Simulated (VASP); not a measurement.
Input of a VASP 6.6.1 run:

Contents of INCAR:

```
PREC = Accurate ; ENCUT = 520
EDIFF = 1E-6 ; ISMEAR = 0
SIGMA = 0.01 ; LREAL = F
LASPH = T ; NELM = 120
ALGO = Normal ; ISIF = 2
LWAVE = F ; LCHARG = T
LDIPOL = T ; IDIPOL = 3
DIPOL = 0.5 0.5 0.321 ; GGA = CA
LELF = T ; LVHAR = T
LVACPOTAV = T ; NBANDS = 16
GGA_COMPAT = F ; NELMDL = -8
```

File KPOINTS:

```
regular mesh
0
Gamma
  6 6 1
```

POSCAR

```
Si2HF
1.0
    3.8933036668      0.0000000000      0.0000000000
   -1.9466518334      3.3716998801      0.0000000000
    0.0000000000      0.0000000000     31.0516000000
Si H F
2 1 1
Direct
    0.3333333333      0.6666666667      0.3335710816
    0.6666666667      0.3333333333      0.3106869026
    0.3333333333      0.6666666667      0.3816887294
    0.6666666667      0.3333333333      0.2590176683
```

Potentials or basis: VASP PAW LDA potentials, release 64 (Si, H, F).

Command:

```sh
$ cat potpaw_LDA.64/Si/POTCAR potpaw_LDA.64/H/POTCAR potpaw_LDA.64/F/POTCAR > POTCAR
$ mpirun -np 1 vasp_std > vasp.out
```

(1) Predict the largest force.

(2) What does it give for the band gap on the k mesh?

Answers

(1) 0.346 eV/Å.

(2) 1.54 eV.

The LDA single point behind this (4 atoms in its input) needed 2.6 min of wall time on one MPI rank of Intel Xeon (Emerald Rapids). The host was shared with other jobs.
